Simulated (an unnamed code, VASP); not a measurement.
In: VASP beside the unnamed code

```
CELL_PARAMETERS angstrom
-1.73101 1.76594 2.74192
1.76594 -1.73101 2.74192
1.73349 1.73349 -2.71897
ATOMIC_POSITIONS crystal
In 0.00000 0.00000 0.00000
```

Alike in both runs: task single point; functional BLYP; k mesh 18 × 18 × 21; occupations fermi-dirac, width 0.1 eV; no spin polarisation.

|  | VASP | unnamed code |
| --- | --- | --- |
| version | VASP 6.6.1 | unnamed code |
| potentials or method | VASP PAW PBE potentials, release 64 (In_d) | plane waves (420 eV) with PAW, scalar-relativistic |
| plane-wave cutoff (eV) | 520 | 420 |
| valence electrons in the cell | 13 | 13 |

VASP gave:

```
pressure (GPa) : -1.5
```

Problem. Estimate the unnamed code's values.

Solution. Pressure (GPa): -1.4.

VASP's potentials were made for PBE, not for BLYP. With one functional, cell and mesh, what is left measures potentials, basis and numerics.
